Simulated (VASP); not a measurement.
# MoS2 (v_ha.a) in VASP: single point with PBEsol+D4

Aim: the single point of MoS2 (v_ha.a) with PBEsol+D4.

Everything below comes from runs of VASP 6.6.1. Logs are shortened: lines on timing, memory, paths and dates and some standing lists are left out, and cuts for length are marked.

## Step 1: The cell of the first run

The cell holds a slab with vacuum, 3 atoms: a = 3.125 Å, b = 3.125 Å, c = 24.520 Å, α = 90.00°, β = 90.00°, γ = 120.00°.

## Step 2: Single point, PBEsol+D4

Input file INCAR:

```
PREC = Accurate
ENCUT = 400
EDIFF = 1E-6
ISMEAR = 0
SIGMA = 0.04
LREAL = False
LASPH = True
NELM = 120
ALGO = Normal
ISIF = 2
LWAVE = False
LCHARG = False
LDIPOL = True
IDIPOL = 3
DIPOL = 0.5 0.5 0.376
GGA = PS
IVDW = 13
NBANDS = 20
GGA_COMPAT = False
NELMDL = -8
```

Input file KPOINTS:

```
regular mesh
0
Gamma
  12 12 1
```

Input file POSCAR:

```
MoS2
1.0
    3.1251710999      0.0000000000      0.0000000000
   -1.5625855500      2.7064775637      0.0000000000
    0.0000000000      0.0000000000     24.5200000000
S Mo
2 1
Direct
    0.6666666667      0.3333333333      0.3121924513
    0.6666666667      0.3333333333      0.4395068029
    0.3333333333      0.6666666667      0.3758369243
```

Potentials or basis: VASP PAW PBE potentials, release 64 (S, Mo_sv).

Started as:

```bash
$ cat potpaw_PBE.64/S/POTCAR potpaw_PBE.64/Mo_sv/POTCAR > POTCAR
$ mpirun -np 1 vasp_std > vasp.out
```

OUTCAR:

```text
PREC = Accurate
   ENCUT = 400
   EDIFF = 1E-6
   ISMEAR = 0
   LREAL = False
   LASPH = True
   NELM = 120
   ISIF = 2
   GGA = PS
   IVDW = 13
   NELMDL = -8

 ion  position               nearest neighbor table
   1  0.667  0.333  0.312-   3 2.39   3 2.39   3 2.39
   2  0.667  0.333  0.440-   3 2.39   3 2.39   3 2.39
   3  0.333  0.667  0.376-   1 2.39   1 2.39   1 2.39   2 2.39   2 2.39   2 2.39

  LATTYP: Found a hexagonal cell.
 ALAT       =     3.1251710999
 C/A-ratio  =     7.8459704177

  Lattice vectors:

 A1 = (   3.1251710999,   0.0000000000,   0.0000000000)
 A2 = (  -1.5625855500,   2.7064775637,   0.0000000000)
 A3 = (   0.0000000000,   0.0000000000,  24.5200000000)

Analysis of symmetry for initial positions (statically):
=====================================================================
 Subroutine PRICEL returns:
 Original cell was already a primitive cell.

 Routine SETGRP: Setting up the symmetry group for a
 hexagonal supercell.

 Subroutine GETGRP returns: Found  6 space group operations
 (whereof  6 operations were pure point group operations)
 out of a pool of 24 trial point group operations.

The static configuration has the point symmetry C_3v.

Analysis of symmetry for dynamics (positions and initial velocities):
=====================================================================
 Subroutine PRICEL returns:
 Original cell was already a primitive cell.

 Routine SETGRP: Setting up the symmetry group for a
 hexagonal supercell.

 Subroutine GETGRP returns: Found  6 space group operations
 (whereof  6 operations were pure point group operations)
 out of a pool of 24 trial point group operations.

The dynamic configuration has the point symmetry C_3v.

 Subroutine INISYM returns: Found  6 space group operations
 (whereof  6 operations are pure point group operations),
 and found     1 'primitive' translations

----------------------------------------------------------------------------------------

                                     Primitive cell

  volume of cell :     207.3952

  direct lattice vectors                    reciprocal lattice vectors
     3.125171100  0.000000000  0.000000000     0.319982480  0.184741971  0.000000000
    -1.562585550  2.706477564  0.000000000     0.000000000  0.369483942  0.000000000
     0.000000000  0.000000000 24.520000000     0.000000000  0.000000000  0.040783034

  length of vectors
     3.125171100  3.125171100 24.520000000     0.369483942  0.369483942  0.040783034

  position of ions in fractional coordinates (direct lattice)
     0.666666667  0.333333333  0.312192451
     0.666666667  0.333333333  0.439506803
     0.333333333  0.666666667  0.375836924

  ion indices of the primitive-cell ions
   primitive index   ion index
                 1           1
                 2           2
                 3           3

----------------------------------------------------------------------------------------

 KPOINTS: regular mesh

Automatic generation of k-mesh.
 Grid dimensions read from file:
 generate k-points for:   12   12    1

 Generating k-lattice:

  Cartesian coordinates                     Fractional coordinates (reciprocal lattice)
     0.026665207  0.015395164  0.000000000     0.083333333  0.000000000  0.000000000
     0.000000000  0.030790329  0.000000000     0.000000000  0.083333333  0.000000000
     0.000000000  0.000000000  0.040783034     0.000000000  0.000000000  1.000000000

  Length of vectors
     0.030790329  0.030790329  0.040783034

  Shift w.r.t. Gamma in fractional coordinates (k-lattice)
     0.000000000  0.000000000  0.000000000

 Subroutine IBZKPT returns following result:
 ===========================================

 Found     19 irreducible k-points:

 Following reciprocal coordinates:
            Coordinates               Weight
  0.000000  0.000000  0.000000      1.000000
  0.083333  0.000000  0.000000      6.000000
  0.166667  0.000000  0.000000      6.000000
  0.250000  0.000000  0.000000      6.000000
  0.333333 -0.000000  0.000000      6.000000
  0.416667 -0.000000  0.000000      6.000000
[... 11 lines left out ...]
  0.333333  0.250000  0.000000     12.000000
  0.333333  0.333333  0.000000      2.000000
   k-points           NKPTS =     19   k-points in BZ     NKDIM =     19   number of bands    NBANDS=     20
   number of dos      NEDOS =    301   number of ions     NIONS =      3
   total plane-waves  NPLWV =  64000
   dimension x,y,z NGX =    20 NGY =   20 NGZ =  160
   dimension x,y,z NGXF=    40 NGYF=   40 NGZF=  320
   ions per type =               2   1
   NGX,Y,Z   is equivalent  to a cutoff of  10.64, 10.64, 10.85 a.u.
   NGXF,Y,Z  is equivalent  to a cutoff of  21.28, 21.28, 21.70 a.u.
 SYSTEM =  unknown system
   PREC   = accura    normal or accurate (medium, high low for compatibility)
   ISTART =      0    job   : 0-new  1-cont  2-samecut
   ICHARG =      2    charge: 1-file 2-atom 10-const
   ISPIN  =      1    spin polarized calculation?
   LNONCOLLINEAR =      F non collinear calculations
   LSORBIT =      F    spin-orbit coupling
   LASPH  =      T    aspherical Exc in radial PAW
   ENCUT  =  400.0 eV  29.40 Ry    5.42 a.u.   5.10  5.10 39.99*2*pi/ulx,y,z
   NELM   =    120;   NELMIN=  2; NELMDL= -8     # of ELM steps
   EDIFF  = 0.1E-05   stopping-criterion for ELM
   LREAL  =      F    real-space projection
   EDIFFG = 0.1E-04   stopping-criterion for IOM
   NSW    =      0    number of steps for IOM
   IBRION =     -1    ionic relax: 0-MD 1-quasi-New 2-CG
   NFREE  =      0    steps in history (QN), initial steepest desc. (CG)
   ISIF   =      2    stress and relaxation
   ISYM   =      2    0-nonsym 1-usesym 2-fastsym
   POTIM  = 0.5000    time-step for ionic-motion
   TEBEG  =    0.0;   TEEND  =   0.0 temperature during run
   PSTRESS=    0.0 pullay stress
   NELECT =      26.0000    total number of electrons
   NUPDOWN=      -1.0000    fix difference up-down
   EMIN   =  10.00;   EMAX   =-10.00  energy-range for DOS
   EFERMI =   0.00;   METHOD = LEGACY
   ISMEAR =     0;   SIGMA  =   0.04  broadening in eV -4-tet -1-fermi 0-gaus
   EFERMI_NEDOS =   21; number of points for ismear=-14 and -15
   IALGO  =     38    algorithm
   IMIX   =      4    mixing-type and parameters
     AMIX     =   0.40;   BMIX     =  1.00
     AMIX_MAG =   1.60;   BMIX_MAG =  1.00
  volume/ion in A,a.u.               =      69.13       466.52
  Fermi-wavevector in a.u.,A,eV,Ry     =   0.819344  1.548336  9.133930  0.671325
  Thomas-Fermi vector in A             =   1.930132
   LORBIT       =      0    0 simple, 1 ext, 2 COOP (PROOUT), +10 PAW based schemes
   GGA     = PS    functional components
   LHFCALC =     F    Hartree Fock is set to
   AEXX    =    0.0000 exact exchange contribution
   IVDW    =    13    specifies the selected vdW correction
   LEPSILON=     F    determine dielectric tensor
   LRPA    =     F    only Hartree local field effects (RPA)
 non-spin polarized calculation
 Gauss-broadening in eV      SIGMA  =   0.04
  energy-cutoff  :      400.00
  volume of cell :      207.40
 maximum number of plane-waves:      3795
   NGX = 11   NGY = 11   NGZ = 79

 dipolmoment           0.000000      0.000000      0.000008 electrons x Angstroem

 number of electron      26.0000003 magnetization

 dipolmoment           0.000000      0.000000     -0.000024 electrons x Angstroem

 Free energy of the ion-electron system (eV)
  ---------------------------------------------------
  ext. energy  EPLUGINS =         0.00000000
  ---------------------------------------------------
  free energy    TOTEN  =       -23.42034115 eV

  energy without entropy =      -23.42034115  energy(sigma->0) =      -23.42034115

 E-fermi :  -2.3189     XC(G=0):  -3.1892

 val. band max:       -2.6515858653   @ k =   0.3333   0.3333   0.0000
 cond. band min:      -0.7847141262   @ k =   0.3333   0.3333   0.0000
 fundamental gap:      1.8668717391
 Fermi energy:        -2.3188762847

 k-point     1 :       0.0000    0.0000    0.0000
  band No.  band energies     occupation
      1     -63.3336      2.00000
      2     -37.5613      2.00000
      3     -37.2765      2.00000
      4     -37.2765      2.00000
      5     -16.9302      2.00000
      6     -15.5669      2.00000
[... 12 lines left out ...]
     19       2.9830      0.00000
     20       3.4435      0.00000

 k-point     2 :       0.0833    0.0000    0.0000
  band No.  band energies     occupation
      1     -63.3304      2.00000
      2     -37.5551      2.00000
      3     -37.3077      2.00000
      4     -37.2834      2.00000
      5     -16.8180      2.00000
      6     -15.5207      2.00000
[... 12 lines left out ...]
     19       3.1242      0.00000
     20       3.6086      0.00000

 k-point     3 :       0.1667    0.0000    0.0000
  band No.  band energies     occupation
      1     -63.3215      2.00000
      2     -37.5380      2.00000
      3     -37.3930      2.00000
      4     -37.3028      2.00000
      5     -16.4986      2.00000
      6     -15.3894      2.00000
[... 12 lines left out ...]
     19       3.5371      0.00000
     20       4.0374      0.00000

 k-point     4 :       0.2500    0.0000    0.0000
  band No.  band energies     occupation
      1     -63.3094      2.00000
      2     -37.5147      2.00000
      3     -37.5078      2.00000
      4     -37.3291      2.00000
      5     -16.0235      2.00000
      6     -15.1956      2.00000
[... 314 lines left out ...]
 k-point    18 :       0.3333    0.2500    0.0000
  band No.  band energies     occupation
      1     -63.2806      2.00000
      2     -37.6534      2.00000
      3     -37.5140      2.00000
      4     -37.4592      2.00000
      5     -14.6304      2.00000
      6     -14.6008      2.00000
[... 12 lines left out ...]
     19       5.6651      0.00000
     20       6.7393      0.00000

 k-point    19 :       0.3333    0.3333    0.0000
  band No.  band energies     occupation
      1     -63.2790      2.00000
      2     -37.6192      2.00000
      3     -37.5675      2.00000
      4     -37.4560      2.00000
      5     -14.5534      2.00000
      6     -14.5404      2.00000
[... 12 lines left out ...]
     19       4.9771      0.00000
     20       7.0308      0.00000

------------------------ aborting loop because EDIFF is reached ----------------------------------------

 vacuum level on the upper side and lower side of the slab       (xc-potential included)        -0.007        -0.007

  DFT-D4 for vdW energy calculation

  Edisp (eV):   -0.51454

  FORCE on cell =-STRESS in cart. coord.  units (eV):
  Direction    XX          YY          ZZ          XY          YZ          ZX
  --------------------------------------------------------------------------------------
  -------------------------------------------------------------------------------------
  Total      -0.07990    -0.07990    -0.07787     0.00000     0.00000     0.00000
  in kB      -0.61727    -0.61727    -0.60158     0.00000     0.00000     0.00000
  external pressure =       -0.61 kB  Pullay stress =        0.00 kB

 VOLUME and BASIS-vectors are now :
 -----------------------------------------------------------------------------
  energy-cutoff  :      400.00
  volume of cell :      207.40
      direct lattice vectors                 reciprocal lattice vectors
     3.125171100  0.000000000  0.000000000     0.319982480  0.184741971  0.000000000
    -1.562585550  2.706477564  0.000000000     0.000000000  0.369483942  0.000000000
     0.000000000  0.000000000 24.520000000     0.000000000  0.000000000  0.040783034

 POSITION                                       TOTAL-FORCE (eV/Angst)
 -----------------------------------------------------------------------------------
      1.56259      0.90216      7.65496        -0.000000     -0.000000     -0.013594
      1.56259      0.90216     10.77671        -0.000000      0.000000      0.003946
     -0.00000      1.80432      9.21552         0.000000     -0.000000      0.009648
 -----------------------------------------------------------------------------------
    total drift:                                0.000001     -0.000000      0.000236

  FREE ENERGIE OF THE ION-ELECTRON SYSTEM (eV)
  ---------------------------------------------------
  free  energy   TOTEN  =       -23.9348838635 eV

  energy  without entropy=      -23.9348838635  energy(sigma->0) =      -23.93488386

 vacuum level on the upper side and lower side of the slab         3.258         3.258
```

It took 42 s on 1 thread of Intel Xeon 6975P-C (Granite Rapids), shared host; peak memory 0.25 GiB.

Results:

| Quantity | Value |
| --- | --- |
| Free energy | -23.9349 eV |
| Largest force | 0.014 eV/Å |
| Band gap on the k mesh | 1.87 eV, direct |
| Dispersion energy per atom | -0.172 eV |

Forces on the atoms (eV/Å):
```
S    0.000  0.000 -0.014
S    0.000  0.000  0.004
Mo   0.000  0.000  0.010
```

Levels at points of the mesh, in eV from the valence-band top:
| k point | band 11 | band 12 | band 13 | band 14 | band 15 | band 16 |
| --- | --- | --- | --- | --- | --- | --- |
| (0.00, 0.00, 0.00) | -1.44 | -1.44 | -0.13 | 2.94 | 2.94 | 3.20 |
| (0.50, 0.00, 0.00) | -1.98 | -0.85 | -0.67 | 2.47 | 2.96 | 3.98 |

Caveat: the PAW data sets were made with another functional, which shifts forces and pressure a little.
